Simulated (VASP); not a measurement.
# PtS2: single point with revPBE+D4

The system is PtS2.

```
CELL_PARAMETERS angstrom
3.58519 0.00000 0.00000
-1.79259 3.10486 0.00000
0.00000 0.00000 4.92147
ATOMIC_POSITIONS crystal
Pt 0.00000 0.00000 0.00000
S 0.33333 0.66667 0.24758
S 0.66667 0.33333 0.75242
```

| Quantity | Value |
| --- | --- |
| Program | VASP 6.6.1 |
| Task | single point |
| Functional | revPBE |
| Dispersion | D4 |
| Potentials or basis | VASP PAW PBE potentials, release 64 (Pt, S) |
| Cutoff | 500 eV |
| k mesh | 8 × 8 × 6 |
| Occupations | gaussian, width 0.05 eV |
| Spin | no spin polarisation |
| Dipole correction | no |
| Further INCAR settings | ALGO = Normal; EDIFF = 1e-06; NBANDS = 18 |

| Property | Result |
| --- | --- |
| Pressure | -4.0 GPa |
| Largest force | 0.045 eV/Å |
| Band gap on the k mesh | 0.50 eV (least direct gap 0.93 eV) |
| Dispersion energy per atom | -0.812 eV |

Forces in eV/Å, atoms in the order of the input:
```
Pt   0.000  0.000  0.000
S    0.000  0.000 -0.045
S    0.000  0.000  0.045
```

Stress tensor (GPa, compression positive):
```
-4.04  0.00  0.00
 0.00 -4.04  0.00
 0.00  0.00 -3.85
```

Levels at points of the mesh, in eV from the valence-band top:
```csv
k point,band 9,band 10,band 11,band 12,band 13,band 14
"(0.00, 0.00, 0.00)",-1.29,-1.29,0.00,1.68,1.68,4.35
"(0.50, 0.00, 0.00)",-3.24,-3.15,-2.63,1.18,2.37,5.32
"(0.00, 0.00, 0.50)",-1.63,-1.63,-1.31,2.40,2.40,5.48
"(0.50, 0.00, 0.50)",-2.91,-2.90,-1.46,1.31,1.90,5.05
```

Wall time 40 s on 1 thread of Intel Xeon 8481C, with other jobs on the host, peak memory 0.2 GiB.

Caveat: the cell stands under tension; the PAW data sets were made with another functional, which shifts forces and pressure a little; spin-orbit coupling is left out, which moves the levels of the heavy elements. revPBE gaps usually lie below the measured ones, often by a third to a half.
